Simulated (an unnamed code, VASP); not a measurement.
# Two plane-wave programs on Al9H

```
Al H
1.0
     5.70709    0.00000    0.00000
    -1.42677    9.70148    0.00000
     0.00000    0.00000   22.79037
Al H
18 2
Cartesian
  1.4268 0.6295 4.0000
  4.2803 0.6295 4.0000
  1.4268 3.3172 4.9957
  4.2803 3.3172 4.9957
  0.0000 5.7950 5.1949
  2.8535 5.7950 5.1949
  1.4268 8.2728 5.3940
  4.2803 8.2728 5.3940
  0.0003 1.2390 6.4001
  2.8538 1.2390 6.4001
  -0.0072 3.9216 7.5233
  2.8463 3.9216 7.5233
  1.4238 6.3997 7.6799
  4.2774 6.3997 7.6799
  -0.0083 8.8388 7.8610
  2.8452 8.8388 7.8610
  1.4319 1.7599 8.7904
  4.2854 1.7599 8.7904
  2.9887 3.2049 10.5204
  2.7196 5.0342 10.5204
```

Alike in both runs: task single point; functional PBE; k mesh 5 × 3 × 1; occupations gaussian, width 0.1 eV; no spin polarisation.

|  | VASP | unnamed code |
| --- | --- | --- |
| version | VASP 6.6.1 | unnamed code |
| potentials or method | VASP PAW PBE potentials, release 64 (Al, H) | scalar-relativistic, plane waves, PAW |
| plane-wave cutoff (eV) | 520 | 420 |
| valence electrons in the cell | 56 | 56 |

|  | VASP | unnamed code | unnamed code less VASP |
| --- | --- | --- | --- |
| gap on the k mesh at the Fermi level (eV) | none | none | - |
| rms of the force components (eV/Å) | 0.297 | 0.297 | 0.0000 |

Atom by atom the forces differ by 0.001 eV/Å (rms over components). A gap of «none» marks a metal or a gap that the smearing closes. With one functional, cell and mesh, what is left measures potentials, basis and numerics.

Time and hardware:

- unnamed code: 65 s of wall time on 1 thread of an Arm Neoverse V1, started by `dft run input.yaml --threads 1 --pin off --max-ram 3072MiB --backend cpu --events-out ev --progress --plain --runs-dir out`.

Each run was timed once on a host shared with other jobs, which can slow it. A run may also have computed things that aren't shown. The unnamed code was a development build. These times show the scale of the cost.
